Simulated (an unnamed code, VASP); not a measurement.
# LiTa4O: VASP beside the unnamed code

```
Li Ta O
1.0
     2.88857    0.00000    0.00000
    -1.44428    2.50157    0.00000
     0.00000    0.00000   13.39256
Li Ta O
1 4 1
Direct
  0.00000 0.00000 0.50000
  0.66667 0.33333 0.69466
  0.00000 0.00000 0.88373
  0.00000 0.00000 0.11627
  0.66667 0.33333 0.30534
  0.66667 0.33333 0.00000
```

Change from the starting cell: species swapped into the NbWSe4 type (P-6m2, No. 187).

Alike in both runs: functional PBE; k mesh 6 × 6 × 2; occupations gaussian, width 0.1 eV; no spin polarisation.

The unnamed code relaxed the structure, and its values are those at the end. VASP's run is a single point on that final structure, the one shown.

|  | VASP | unnamed code |
| --- | --- | --- |
| version | VASP 6.6.1 | unnamed code |
| potentials or method | VASP PAW PBE potentials, release 64 (Li_sv, Ta_pv, O) | scalar-relativistic, plane waves, PAW |
| plane-wave cutoff (eV) | 520 | 420 |
| valence electrons in the cell | 53 | 61 |

VASP gave:

```
gap on the k mesh at the Fermi level (eV) : none
rms of the force components (eV/Å)        : 0.014
```

**Question.** Estimate the unnamed code's values.

**Answer.** gap on the k mesh at the Fermi level (eV): none; rms of the force components (eV/Å): 0.000.

A gap of «none» marks a metal or a gap that the smearing closes. VASP's potentials hold 53 valence electrons a cell and the unnamed code's 61, so a difference there can come from the potentials and not from the codes.

The k mesh is coarse, so the values compare programs but aren't converged. Spin-orbit coupling is off throughout. Noted on VASP's run: the cutoff is under 1.25 times that of the potentials, so the pressure is a little rough.

Run times:

|  | VASP | unnamed code |
| --- | --- | --- |
| wall time | not given | 52 s |
| run on | 1 core | 1 thread |
| processor | Intel Xeon 8259CL | Arm Neoverse V2 |
| launch command | `mpirun -np 1 vasp_std > vasp.out` | `dft run input.yaml --threads 1 --pin off --max-ram 2560MiB --backend cpu --events-out ev --progress --plain --runs-dir out` |

Each time is that of a single run on a shared host, so it is rough. The unnamed code's time covers its whole relaxation, of 11 steps. The unnamed code was a development build. These times show the scale of the cost.
